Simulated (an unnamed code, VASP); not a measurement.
InGePt in VASP and in the unnamed code

POSCAR

```
InGePt
1.0
    4.3285990000      0.0000000000      0.0000000000
    0.0000000000      4.3285990000      0.0000000000
    0.0000000000      0.0000000000      6.5614660000
Pt In Ge
2 2 2
Direct
    0.0000000000      0.0000000000      0.0000000000
    0.5000000000      0.5000000000      0.0000000000
    0.5000000000      0.0000000000      0.7270000000
    0.0000000000      0.5000000000      0.2730000000
    0.5000000000      0.0000000000      0.2800000000
    0.0000000000      0.5000000000      0.7200000000
```

File INCAR.step1:

```
SYSTEM = InGePt
ALGO     = Normal         ! electronic algorithm
EDIFF    = 1E-4           ! SCF threshold, eV
ENCUT    = 520            ! plane-wave cutoff, eV
GGA      = PE             ! functional
ISMEAR   = -1             ! smearing method
LASPH    = .True.         ! aspherical terms in the spheres
LCHARG   = .False.        ! write CHGCAR
LREAL    = .False.        ! projectors in reciprocal space
LWAVE    = .True.         ! write WAVECAR
NBANDS   = 46             ! bands
NELM     = 60             ! most SCF steps
PREC     = Accurate       ! precision mode
SIGMA    = 0.0301         ! smearing width, eV
```

The input INCAR.step2:

```
SYSTEM = InGePt
ALGO     = Normal         ! electronic algorithm
EDIFF    = 1E-6           ! SCF threshold, eV
ENCUT    = 520            ! plane-wave cutoff, eV
ISIF     = 2              ! what is computed and relaxed
ISMEAR   = -1             ! smearing method
ISTART   = 1            
LASPH    = .True.         ! aspherical terms in the spheres
LCHARG   = .True.         ! write CHGCAR
LELF     = .True.         ! ELF
LMIXTAU  = .True.       
LREAL    = .False.        ! projectors in reciprocal space
LVHAR    = .True.       
LWAVE    = .False.        ! write WAVECAR
METAGGA  = R2SCAN         ! meta-GGA
NBANDS   = 46             ! bands
NELM     = 60             ! most SCF steps
PREC     = Accurate       ! precision mode
SIGMA    = 0.0301         ! smearing width, eV
```

Contents of KPOINTS:

```
k-points
0
Gamma
  8 8 5
  0 0 0
```

Input for the unnamed code:

```yaml
crystal:
  lattice:
    - [4.328599, 0.0, 0.0]
    - [0.0, 4.328599, 0.0]
    - [0.0, 0.0, 6.561466]
  atoms:
    - { symbol: Pt, position: [0.0, 0.0, 0.0] }
    - { symbol: Pt, position: [0.5, 0.5, 0.0] }
    - { symbol: In, position: [0.5, 0.0, 0.727] }
    - { symbol: In, position: [0.0, 0.5, 0.273] }
    - { symbol: Ge, position: [0.5, 0.0, 0.28] }
    - { symbol: Ge, position: [0.0, 0.5, 0.72] }
  symmetry: { tolerance: 0.0003 }
kpoints:
  mp_grid: { grid: [8, 8, 5], shift: [0, 0, 0] }
  band_path:
    path:
      - [0.0, 0.0, 0.0]
      - [0.0, 0.5, 0.0]
      - [0.5, 0.5, 0.0]
      - [0.0, 0.0, 0.0]
      - [0.0, 0.0, 0.5]
      - [0.0, 0.5, 0.5]
      - [0.5, 0.5, 0.5]
      - [0.0, 0.0, 0.5]
      - [0.0, 0.5, 0.0]
      - [0.0, 0.5, 0.5]
      - [0.5, 0.5, 0.0]
    npoints: 6
magnetization:
  spin_polarized: false
scf:
  occupations: { method: fermi_dirac, width: 0.0301 }
  lower_state_search: "off"
  max_iter: 200
hamiltonian:
  pseudopotentials: { kind: paw }
  xc: r2scan
basis:
  ecutwfc: 500
  fft_grid_basis: typed
output:
  forces: true
  stress: true
  eigenvalues: true
  bader: true
  populations: true
  elf: true
  write_potential: true
  volumetric_format: npy
  dos:
    e_range: [-12, 8]
    de: 0.05
    projected: { site_lists: { Ge: [Ge], In: [In], Pt: [Pt] } }
checkpoint:
  read: saved_state
```

Alike in both runs: task single point; functional r2SCAN; k mesh 8 × 8 × 5; occupations fermi-dirac, width 0.0301 eV; no spin polarisation.

|  | VASP | unnamed code |
| --- | --- | --- |
| version | VASP 6.6.1 | unnamed code |
| potentials or method | VASP PAW PBE potentials, release 64 (Pt, In_d, Ge_d) | PAW plane waves |
| plane-wave cutoff (eV) | 520 | 500 |
| valence electrons in the cell | 74 | 90 |

```csv
,VASP,unnamed code,unnamed code less VASP
pressure (GPa),-4.0,-4.2,-0.16
"traceless stress, the component that is largest in VASP (GPa)",-7.12,-7.08,+0.036
rms of the force components (eV/Å),0.262,0.254,-0.0088
```

VASP's potentials were made for PBE, not for r2SCAN. Atom by atom the forces differ by 0.014 eV/Å (rms over components). VASP's potentials hold 74 valence electrons a cell and the unnamed code's 90, so a difference there can come from the potentials and not from the codes.

Spin-orbit coupling is off throughout.
